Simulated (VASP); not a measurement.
# TiH (P6_3mc) in VASP: notebook

The runs below take TiH through single point, with revPBE+D3(BJ).

Program: VASP 6.6.1. These are calculated values, not measurements. Logs are shortened: lines on timing, memory, paths and dates and some standing lists are left out, and cuts for length are marked.

**1. The cell of the first run**

Symmetry: P6_3mc, No. 186, hexagonal system. The conventional cell has a = 2.851 Å, b = 2.851 Å, c = 4.780 Å, α = 90.00°, β = 90.00°, γ = 120.00°. Within 2.3 Å of Ti (site symmetry 3m) lie 4 H at 1.76 Å. H (site symmetry 3m) has 4 Ti at 1.76 Å within 2.3 Å.

**2. Single point, revPBE+D3(BJ)**

INCAR reads:

```
ALGO = Normal
EDIFF = 1E-6
ENCUT = 500
GGA = RE
GGA_COMPAT = False
ISIF = 2
ISMEAR = 1
IVDW = 12
LASPH = True
LCHARG = False
LREAL = False
LWAVE = False
NBANDS = 21
NELM = 120
PREC = Accurate
SIGMA = 0.05
```

KPOINTS reads:

```
k-points
0
Gamma
  6 6 4
```

POSCAR reads:

```
TiH
1.0
    2.8507179439      0.0000000000      0.0000000000
   -1.4253589720      2.4687941584      0.0000000000
    0.0000000000      0.0000000000      4.7797825836
Ti H
2 2
Direct
    0.3333333333      0.6666666667      0.0038666084
    0.6666666667      0.3333333333      0.5038666084
    0.3333333333      0.6666666667      0.3711333916
    0.6666666667      0.3333333333      0.8711333916
```

Potentials or basis: VASP PAW PBE potentials, release 64 (Ti_sv, H).

On the command line:

```console
$ cat potpaw_PBE.64/Ti_sv/POTCAR potpaw_PBE.64/H/POTCAR > POTCAR
$ mpirun -np 1 vasp_std > vasp.out
```

OUTCAR:

```text
EDIFF = 1E-6
   ENCUT = 500
   GGA = RE
   ISIF = 2
   ISMEAR = 1
   IVDW = 12
   LASPH = True
   LREAL = False
   NELM = 120
   PREC = Accurate
 IVDW          = 12

 ion  position               nearest neighbor table
   1  0.333  0.667  0.004-   3 1.76   4 1.76   4 1.76   4 1.76   2 2.90   2 2.90   2 2.90   2 2.90
                             2 2.90   2 2.90
   2  0.667  0.333  0.504-   4 1.76   3 1.76   3 1.76   3 1.76   1 2.90   1 2.90   1 2.90   1 2.90
                             1 2.90   1 2.90
   3  0.333  0.667  0.371-   1 1.76   2 1.76   2 1.76   2 1.76
   4  0.667  0.333  0.871-   2 1.76   1 1.76   1 1.76   1 1.76

  LATTYP: Found a hexagonal cell.
 ALAT       =     2.8507179439
 C/A-ratio  =     1.6766943197

  Lattice vectors:

 A1 = (   2.8507179439,   0.0000000000,   0.0000000000)
 A2 = (  -1.4253589720,   2.4687941584,   0.0000000000)
 A3 = (   0.0000000000,   0.0000000000,   4.7797825836)

Analysis of symmetry for initial positions (statically):
=====================================================================
 Subroutine PRICEL returns:
 Original cell was already a primitive cell.

 Routine SETGRP: Setting up the symmetry group for a
 hexagonal supercell.

 Subroutine GETGRP returns: Found 12 space group operations
 (whereof  6 operations were pure point group operations)
 out of a pool of 24 trial point group operations.

The static configuration has the point symmetry C_3v.
 The point group associated with its full space group is C_6v.

Analysis of symmetry for dynamics (positions and initial velocities):
=====================================================================
 Subroutine PRICEL returns:
 Original cell was already a primitive cell.

 Routine SETGRP: Setting up the symmetry group for a
 hexagonal supercell.

 Subroutine GETGRP returns: Found 12 space group operations
 (whereof  6 operations were pure point group operations)
 out of a pool of 24 trial point group operations.

The dynamic configuration has the point symmetry C_3v.
 The point group associated with its full space group is C_6v.

 Subroutine INISYM returns: Found 12 space group operations
 (whereof  6 operations are pure point group operations),
 and found     1 'primitive' translations

----------------------------------------------------------------------------------------

                                     Primitive cell

  volume of cell :      33.6393

  direct lattice vectors                    reciprocal lattice vectors
     2.850717944  0.000000000  0.000000000     0.350788826  0.202528023  0.000000000
    -1.425358972  2.468794158  0.000000000     0.000000000  0.405056046  0.000000000
     0.000000000  0.000000000  4.779782584     0.000000000  0.000000000  0.209214537

  length of vectors
     2.850717944  2.850717944  4.779782584     0.405056046  0.405056046  0.209214537

  position of ions in fractional coordinates (direct lattice)
     0.333333333  0.666666667  0.003866608
     0.666666667  0.333333333  0.503866608
     0.333333333  0.666666667  0.371133392
     0.666666667  0.333333333  0.871133392

  ion indices of the primitive-cell ions
   primitive index   ion index
                 1           1
                 2           2
                 3           3
                 4           4

----------------------------------------------------------------------------------------

 KPOINTS: k-points

Automatic generation of k-mesh.
 Grid dimensions read from file:
 generate k-points for:    6    6    4

 Generating k-lattice:

  Cartesian coordinates                     Fractional coordinates (reciprocal lattice)
     0.058464804  0.033754670  0.000000000     0.166666667  0.000000000  0.000000000
     0.000000000  0.067509341  0.000000000     0.000000000  0.166666667  0.000000000
     0.000000000  0.000000000  0.052303634     0.000000000  0.000000000  0.250000000

  Length of vectors
     0.067509341  0.067509341  0.052303634

  Shift w.r.t. Gamma in fractional coordinates (k-lattice)
     0.000000000  0.000000000  0.000000000

 Subroutine IBZKPT returns following result:
 ===========================================

 Found     21 irreducible k-points:

 Following reciprocal coordinates:
            Coordinates               Weight
  0.000000  0.000000  0.000000      1.000000
  0.166667 -0.000000  0.000000      6.000000
  0.333333  0.000000  0.000000      6.000000
  0.500000  0.000000  0.000000      3.000000
  0.166667  0.166667  0.000000      6.000000
  0.333333  0.166667  0.000000     12.000000
[... 13 lines left out ...]
  0.333333  0.166667  0.500000     12.000000
  0.333333  0.333333  0.500000      2.000000
   k-points           NKPTS =     21   k-points in BZ     NKDIM =     21   number of bands    NBANDS=     21
   number of dos      NEDOS =    301   number of ions     NIONS =      4
   total plane-waves  NPLWV =  20736
   dimension x,y,z NGX =    24 NGY =   24 NGZ =   36
   dimension x,y,z NGXF=    48 NGYF=   48 NGZF=   72
   ions per type =               2   2
   NGX,Y,Z   is equivalent  to a cutoff of  14.00, 14.00, 12.52 a.u.
   NGXF,Y,Z  is equivalent  to a cutoff of  27.99, 27.99, 25.04 a.u.
 SYSTEM =  unknown system
   PREC   = accura    normal or accurate (medium, high low for compatibility)
   ISTART =      0    job   : 0-new  1-cont  2-samecut
   ICHARG =      2    charge: 1-file 2-atom 10-const
   ISPIN  =      1    spin polarized calculation?
   LNONCOLLINEAR =      F non collinear calculations
   LSORBIT =      F    spin-orbit coupling
   LASPH  =      T    aspherical Exc in radial PAW
   ENCUT  =  500.0 eV  36.75 Ry    6.06 a.u.   5.20  5.20  8.71*2*pi/ulx,y,z
   NELM   =    120;   NELMIN=  2; NELMDL= -5     # of ELM steps
   EDIFF  = 0.1E-05   stopping-criterion for ELM
   LREAL  =      F    real-space projection
   EDIFFG = 0.1E-04   stopping-criterion for IOM
   NSW    =      0    number of steps for IOM
   IBRION =     -1    ionic relax: 0-MD 1-quasi-New 2-CG
   NFREE  =      0    steps in history (QN), initial steepest desc. (CG)
   ISIF   =      2    stress and relaxation
   ISYM   =      2    0-nonsym 1-usesym 2-fastsym
   POTIM  = 0.5000    time-step for ionic-motion
   TEBEG  =    0.0;   TEEND  =   0.0 temperature during run
   PSTRESS=    0.0 pullay stress
   NELECT =      26.0000    total number of electrons
   NUPDOWN=      -1.0000    fix difference up-down
   EMIN   =  10.00;   EMAX   =-10.00  energy-range for DOS
   EFERMI =   0.00;   METHOD = LEGACY
   ISMEAR =     1;   SIGMA  =   0.05  broadening in eV -4-tet -1-fermi 0-gaus
   EFERMI_NEDOS =   21; number of points for ismear=-14 and -15
   IALGO  =     38    algorithm
   IMIX   =      4    mixing-type and parameters
     AMIX     =   0.40;   BMIX     =  1.00
     AMIX_MAG =   1.60;   BMIX_MAG =  1.00
  volume/ion in A,a.u.               =       8.41        56.75
  Fermi-wavevector in a.u.,A,eV,Ry     =   1.502393  2.839111 30.710859  2.257184
  Thomas-Fermi vector in A             =   2.613639
   LORBIT       =      0    0 simple, 1 ext, 2 COOP (PROOUT), +10 PAW based schemes
   GGA     = RE    functional components
   LHFCALC =     F    Hartree Fock is set to
   AEXX    =    0.0000 exact exchange contribution
   IVDW    =    12    specifies the selected vdW correction
   LEPSILON=     F    determine dielectric tensor
   LRPA    =     F    only Hartree local field effects (RPA)
 non-spin polarized calculation
 Methfessel and Paxton  Order N= 1 SIGMA  =   0.05
  energy-cutoff  :      500.00
  volume of cell :       33.64
 maximum number of plane-waves:       869
 NGX is ok and might be reduce to    24
   NGX = 11   NGY = 11   NGZ = 17

 number of electron      26.0000007 magnetization

 Free energy of the ion-electron system (eV)
  ---------------------------------------------------
  ext. energy  EPLUGINS =         0.00000000
  ---------------------------------------------------
  free energy    TOTEN  =       -22.02219543 eV

  energy without entropy =      -22.01995392  energy(sigma->0) =      -22.02144826

 E-fermi :   9.4737     XC(G=0): -12.1547

 val. band max:        9.4729235445   @ k =   0.3333   0.0000   0.5000
 cond. band min:       9.4781251605   @ k =   0.1667  -0.0000   0.2500
 fundamental gap:      0.0052016160
 Fermi energy:         9.4736815446

 k-point     1 :       0.0000    0.0000    0.0000
  band No.  band energies     occupation
      1     -47.2809      2.00000
      2     -47.1423      2.00000
      3     -23.8167      2.00000
      4     -23.1787      2.00000
      5     -23.1787      2.00000
      6     -23.0904      2.00000
[... 13 lines left out ...]
     20      12.8441      0.00000
     21      16.6939      0.00000

 k-point     2 :       0.1667   -0.0000    0.0000
  band No.  band energies     occupation
      1     -47.2451      2.00000
      2     -47.1228      2.00000
      3     -23.7440      2.00000
      4     -23.3524      2.00000
      5     -23.2686      2.00000
      6     -23.2265      2.00000
[... 13 lines left out ...]
     20      13.8278      0.00000
     21      16.7799      0.00000

 k-point     3 :       0.3333    0.0000    0.0000
  band No.  band energies     occupation
      1     -47.1681      2.00000
      2     -47.0883      2.00000
      3     -23.7153      2.00000
      4     -23.6088      2.00000
      5     -23.5496      2.00000
      6     -23.3169      2.00000
[... 13 lines left out ...]
     20      15.3420      0.00000
     21      16.4273      0.00000
[... 385 lines left out ...]
 k-point    20 :       0.3333    0.1667    0.5000
  band No.  band energies     occupation
      1     -47.1000      2.00000
      2     -47.1000      2.00000
      3     -23.8183      2.00000
      4     -23.8183      2.00000
      5     -23.4017      2.00000
      6     -23.4017      2.00000
[... 13 lines left out ...]
     20      13.8580      0.00000
     21      18.2387      0.00000

 k-point    21 :       0.3333    0.3333    0.5000
  band No.  band energies     occupation
      1     -47.0859      2.00000
      2     -47.0859      2.00000
      3     -23.7553      2.00000
      4     -23.7553      2.00000
      5     -23.5750      2.00000
      6     -23.5750      2.00000
[... 13 lines left out ...]
     20      15.2911      0.00000
     21      17.8351      0.00000

------------------------ aborting loop because EDIFF is reached ----------------------------------------

 Edisp (eV)   -3.17854

 E8    (eV) :    -2.2037

  FORCE on cell =-STRESS in cart. coord.  units (eV):
  Direction    XX          YY          ZZ          XY          YZ          ZX
  --------------------------------------------------------------------------------------
  -------------------------------------------------------------------------------------
  Total       4.12720     4.12720     4.12843    -0.00000     0.00000    -0.00000
  in kB     196.57088   196.57088   196.62925    -0.00000     0.00000    -0.00000
  external pressure =      196.59 kB  Pullay stress =        0.00 kB

 VOLUME and BASIS-vectors are now :
 -----------------------------------------------------------------------------
  energy-cutoff  :      500.00
  volume of cell :       33.64
      direct lattice vectors                 reciprocal lattice vectors
     2.850717944  0.000000000  0.000000000     0.350788826  0.202528023  0.000000000
    -1.425358972  2.468794158  0.000000000     0.000000000  0.405056046  0.000000000
     0.000000000  0.000000000  4.779782584     0.000000000  0.000000000  0.209214537

 POSITION                                       TOTAL-FORCE (eV/Angst)
 -----------------------------------------------------------------------------------
     -0.00000      1.64586      0.01848        -0.000000     -0.000000     -0.000154
      1.42536      0.82293      2.40837         0.000000     -0.000000     -0.000154
     -0.00000      1.64586      1.77394         0.000000      0.000000      0.000154
      1.42536      0.82293      4.16383         0.000000     -0.000000      0.000154
 -----------------------------------------------------------------------------------
    total drift:                               -0.000000      0.000000      0.000443

  FREE ENERGIE OF THE ION-ELECTRON SYSTEM (eV)
  ---------------------------------------------------
  free  energy   TOTEN  =       -25.2007373069 eV

  energy  without entropy=      -25.1984957932  energy(sigma->0) =      -25.19999014
```

Wall time 9.1 s (1 thread of AMD EPYC 9R45 (Zen 5), shared host); peak memory 0.14 GiB.

Results:

```
Free energy                : -25.2007 eV
Pressure                   : 19.7 GPa
Band gap on the k mesh     : zero (band 13 reaches 9.98 eV, above the bottom of band 14 at 8.40 eV)
Dispersion energy per atom : -0.795 eV
```

Caveat: the k points lie up to 0.42 Å⁻¹ apart; the PAW data sets were made with another functional, which shifts forces and pressure a little; pairwise dispersion overbinds metals, which lowers pressure and volume.

(Continued in part 2 of 2.)
